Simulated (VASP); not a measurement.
Set up this calculation in VASP 6.6.1, as the native input.

| Quantity | Value |
| --- | --- |
| Task | single point |
| Functional | PBE |
| Potentials or basis | VASP PAW PBE potentials, release 64 (Fe) |
| Cutoff | 600 eV |
| k mesh | 4 × 4 × 4 |
| Occupations | fermi-dirac, width 0.15 eV |
| Spin | collinear spin, ferromagnetic start |
| Starting moments | [2.5, 2.5] μB |
| Dipole correction | no |
| Further INCAR settings | ALGO = Normal; EDIFF = 1e-06; NBANDS = 19 |

The structure of Fe lies in POSCAR:

```
Fe
1.0
    2.8200000000      0.0000000000      0.0000000000
    0.0000000000      2.8200000000      0.0000000000
    0.0000000000      0.0000000000      2.8200000000
Fe
2
Direct
    0.0000000000      0.0000000000      0.0000000000
    0.4651183535      0.4651183535      0.4651183535
```

The input as run:

INCAR

```
PREC = Accurate
ENCUT = 600
EDIFF = 1E-6
ISMEAR = -1
SIGMA = 0.15
LREAL = False
LASPH = True
NELM = 200
ALGO = Normal
ISIF = 2
LWAVE = False
LCHARG = False
ISPIN = 2
MAGMOM = 2.5 2.5
LORBIT = 11
LMAXMIX = 4
GGA = PE
NBANDS = 19
GGA_COMPAT = False
```

KPOINTS

```
regular mesh
0
Gamma
  4 4 4
```

Potentials or basis: VASP PAW PBE potentials, release 64 (Fe).

The run is started by

```sh
$ cat potpaw_PBE.64/Fe/POTCAR > POTCAR
$ mpirun -np 1 vasp_std > vasp.out
```

Results of the run:

The pressure is 2.7 GPa. The largest force is 1.255 eV/Å and the band gap on the k mesh is zero (filled and empty bands overlap). The net moment is 4.01 μB per cell. The site moments are Fe +2.00 μB. The valence electrons inside the program's atomic spheres are Fe 7.33.

Caveat: the k points lie up to 0.56 Å⁻¹ apart, too coarse for converged energies and pressures of a metal; forces of over 1 eV/Å act on the atoms, so gaps and moduli don't describe the material at rest.

Wall time 15 s on 1 thread of Intel Xeon 8481C, with other jobs on the host, peak memory 0.15 GiB.
